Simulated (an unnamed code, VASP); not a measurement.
Two plane-wave programs on Sn2Se

The input INCAR:

```
SYSTEM = Sn2Se
ALGO = Normal
EDIFF = 1E-6
EDIFFG = -0.04
ENCUT = 600
GGA = PE
IBRION = 2
ISIF = 3
ISMEAR = 0
LASPH = .True.
LCHARG = .False.
LREAL = .False.
LWAVE = .False.
NELM = 60
NSW = 90
PREC = Accurate
SIGMA = 0.1
```

KPOINTS

```
k-points
0
Gamma
  6 6 4
  0 0 0
```

POSCAR

```
Sn2Se
1.0
    3.9121466100      0.0000000000      0.0000000000
   -1.9560733100      3.3880183500      0.0000000000
    0.0000000000      0.0000000000      6.9373025300
Sn Se
2 1
Direct
    0.3333333300      0.6666666700      0.0000000000
    0.6666666700      0.3333333300      0.0000000000
    0.0000000000      0.0000000000      0.0000000000
```

Input for the unnamed code:

```yaml
crystal:
  lattice:
    - [3.91214661, 0.0, 0.0]
    - [-1.95607331, 3.38801835, 0.0]
    - [0.0, 0.0, 6.93730253]
  atoms:
    - { symbol: Sn, position: [0.33333333, 0.66666667, 0.0] }
    - { symbol: Sn, position: [0.66666667, 0.33333333, 0.0] }
    - { symbol: Se, position: [0.0, 0.0, 0.0] }
basis:
  ecutwfc: 420
kpoints:
  mp_grid: { grid: [6, 6, 4] }
hamiltonian:
  xc: pbe
scf:
  occupations: { method: gaussian, width: 0.1 }
  lower_state_search: "off"
output:
  forces: true
  stress: true
  eigenvalues: true
relax:
  adjacent_minimum: "off"
  f_tol: 0.04
  max_steps: 70
  cell: { stress_tol: 0.4 }
```

Alike in both runs: task relaxation of cell and atoms; functional PBE; k mesh 6 × 6 × 4; occupations gaussian, width 0.1 eV; no spin polarisation.

|  | VASP | unnamed code |
| --- | --- | --- |
| version | VASP 6.6.1 | unnamed code |
| potentials or method | VASP PAW PBE potentials, release 64 (Sn_d, Se), cutoff 600 eV | scalar-relativistic, plane waves, PAW |
| valence electrons in the cell | 34 | 44 |

|  | VASP | unnamed code | unnamed code less VASP |
| --- | --- | --- | --- |
| gap on the k mesh at the Fermi level, each at its own relaxed structure (eV) | none | none | - |
| relaxed volume (Å³/atom) | 56.37 | 26.48 | -29.894 |
| relaxed cell length with the largest relative difference (Å) | 5.306 | 2.944 | -2.3620 |

A gap of «none» marks a metal or a gap that the smearing closes. One of these differences is far larger than is usual between the two programs; its cause wasn't traced. VASP's potentials hold 34 valence electrons a cell and the unnamed code's 44, so a difference there can come from the potentials and not from the codes.

Noted on VASP's run: the volume moved by over 15 %.

Run times:

|  | unnamed code | VASP |
| --- | --- | --- |
| wall time | 47 s | not given |
| run on | 1 thread | 1 core |
| processor | Intel Xeon 6975P-C (Granite Rapids) | Intel Xeon 8259CL |
| launch command | `dft run input.yaml --threads 1 --pin off --max-ram 2560MiB --backend cpu --events-out ev --progress --plain --runs-dir out` | `mpirun -np 1 vasp_std > vasp.out` |

Each time is that of a single run on a shared host, so it is rough. The unnamed code's time covers its whole relaxation, of 28 steps. The unnamed code was a development build. These times show the scale of the cost.
